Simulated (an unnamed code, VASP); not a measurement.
# One calculation of ZnSe, two programs

Contents of INCAR:

```
SYSTEM = ZnSe
ALGO     = Normal         ! electronic algorithm
EDIFF    = 1E-6           ! SCF threshold, eV
EDIFFG   = -0.01          ! ionic threshold
ENCUT    = 600            ! plane-wave cutoff, eV
GGA      = PE             ! functional
IBRION   = 2              ! ionic algorithm
ISIF     = 3              ! what is computed and relaxed
ISMEAR   = 0              ! smearing method
LASPH    = .True.         ! aspherical terms in the spheres
LCHARG   = .False.        ! write CHGCAR
LREAL    = .False.        ! projectors in reciprocal space
LWAVE    = .False.        ! write WAVECAR
NELM     = 80             ! most SCF steps
NSW      = 100            ! ionic steps
PREC     = Accurate       ! precision mode
SIGMA    = 0.1            ! smearing width, eV
```

KPOINTS

```
k-points
0
Gamma
  14 14 12
  0 0 0
```

Contents of POSCAR:

```
ZnSe
1.0
    3.9490786886      0.0000000000      0.0000000000
    0.0000000000      3.9490786886      0.0000000000
    0.0000000000      0.0000000000      4.5816125563
Zn Se
1 1
Direct
    0.5000000000      0.5000000000      0.5000000000
    0.5000000000      0.5000000000      0.0000000000
```

Input for the unnamed code:

```yaml
crystal:
  lattice:
    - [3.9490786886, 0.0, 0.0]
    - [0.0, 3.9490786886, 0.0]
    - [0.0, 0.0, 4.5816125563]
  atoms:
    - { symbol: Zn, position: [0.5, 0.5, 0.5] }
    - { symbol: Se, position: [0.5, 0.5, 0.0] }
basis:
  ecutwfc: 420
kpoints:
  mp_grid: { grid: [14, 14, 12] }
hamiltonian:
  xc: pbe
scf:
  occupations: { method: gaussian, width: 0.1 }
output:
  forces: true
  stress: true
  eigenvalues: true
relax:
  adjacent_minimum: "off"
  f_tol: 0.01
  max_steps: 80
  cell: { stress_tol: 0.05 }
```

Alike in both runs: task relaxation of cell and atoms; functional PBE; k mesh 14 × 14 × 12; occupations gaussian, width 0.1 eV; no spin polarisation.

|  | VASP | unnamed code |
| --- | --- | --- |
| version | VASP 6.6.1 | unnamed code |
| potentials or method | VASP PAW PBE potentials, release 64 (Zn, Se), cutoff 600 eV | scalar-relativistic, plane waves, PAW |
| valence electrons in the cell | 18 | 28 |

```csv
,VASP,unnamed code,unnamed code less VASP
"gap on the k mesh at the Fermi level, each at its own relaxed structure (eV)",0.29,0.50,+0.211
relaxed volume (Å³/atom),57.56,66.55,+8.986
relaxed cell length with the largest relative difference (Å),5.108,5.495,+0.3878
```

One of these differences is far larger than is usual between the two programs; its cause wasn't traced. VASP's potentials hold 18 valence electrons a cell and the unnamed code's 28, so a difference there can come from the potentials and not from the codes.

Noted on VASP's run: the volume moved by over 15 %.

Time and hardware:

|  | unnamed code | VASP |
| --- | --- | --- |
| wall time | 9.4 min | not given |
| run on | 1 thread | 1 core |
| processor | Arm Neoverse V1 | Intel Xeon 6975P-C (Granite Rapids) |
| launch command | `dft run input.yaml --threads 1 --pin off --max-ram 2560MiB --backend cpu --events-out ev --progress --plain --runs-dir out` | `mpirun -np 1 vasp_std > vasp.out` |

Each time is that of a single run on a shared host, so it is rough. The unnamed code's time covers its whole relaxation, of 20 steps. The unnamed code was a development build.
